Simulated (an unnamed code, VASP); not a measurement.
InO3: VASP beside the unnamed code

```
CELL_PARAMETERS angstrom
3.57780 0.00000 0.00000
0.00000 3.57780 0.00000
0.00000 0.00000 3.57780
ATOMIC_POSITIONS crystal
In 0.00000 0.00000 0.00000
O 0.00000 0.50000 0.50000
O 0.50000 0.00000 0.50000
O 0.50000 0.50000 0.00000
```

Alike in both runs: task relaxation of cell and atoms; functional PBE; k mesh 6 × 6 × 6; occupations gaussian, width 0.1 eV; collinear spin.

```csv
,VASP,unnamed code
version,VASP 6.6.1,unnamed code
potentials or method,"VASP PAW PBE potentials, release 64 (In_d, O)","scalar-relativistic, plane waves, PAW"
plane-wave cutoff (eV),600,420
valence electrons in the cell,31,31
```

```csv
,VASP,unnamed code,unnamed code less VASP
"gap on the k mesh at the Fermi level, each at its own relaxed structure (eV)",none,none,-
net moment per atom (μB),0.75,0.75,0.000
size of the moment on the site where the two differ most (μB),0.90,1.02,+0.121
relaxed volume (Å³/atom),10.52,10.54,+0.014
relaxed length of the cell vector where the two differ most in proportion (Å),3.479,3.480,+0.0016
```

Site moments also hang on the region over which each program counts them. A gap of «none» marks a metal or a gap that the smearing closes.

How long it took:

|  | VASP | unnamed code |
| --- | --- | --- |
| wall time | not given | 25 s |
| run on | 1 core | 1 thread |
| processor | Intel Xeon 8259CL | Intel Xeon Platinum 8259CL (Skylake/Cascade Lake) |
| launch command | `mpirun -np 1 vasp_std > vasp.out` | `dft run input.yaml --threads 1 --pin off --max-ram 2560MiB --backend cpu --events-out ev --progress --plain --runs-dir out` |

Each time is that of a single run on a host shared with other jobs, which can slow it. The unnamed code's time covers its whole relaxation, of 7 steps. The unnamed code was a development build.
